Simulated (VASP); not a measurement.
Crystal: Eu.

```
Eu
1.0
     3.49298    0.00000    0.00000
     0.00000    3.49298    0.00000
     0.00000    0.00000    3.49298
Eu
1
Direct
  0.00000 0.00000 0.00000
```

This isn't the form of Eu at room conditions, which is bcc.

Base run:

- Program: VASP 6.6.1
- Functional: LDA
- Potentials or basis: VASP PAW PBE potentials, release 64 (Eu)
- Cutoff: 520 eV
- k mesh: 11 × 11 × 11
- Occupations: fermi-dirac, width 0.05 eV
- Spin: collinear spin, ferromagnetic start
- Starting moments: [7.0] μB

Its results: pressure -2.7 GPa; net moment 7.22 μB per cell; site moments Eu +6.72 μB.

Problem. The run is repeated on the same cell with these changes: functional from LDA to r2SCAN. What comes out?

Solution. Pressure -0.6 GPa; net moment 7.18 μB per cell; site moments Eu +6.63 μB.

Caveats: the PAW data sets were made with another functional, which shifts forces and pressure a little.

Of two timed runs behind this, the shorter took 50 s of wall time and the longer 4 min, on one MPI rank of Intel Xeon 6975P-C (Granite Rapids). Launch command: `mpirun -np 1 vasp_std > vasp.out`. The hosts were shared, so the times are rough.
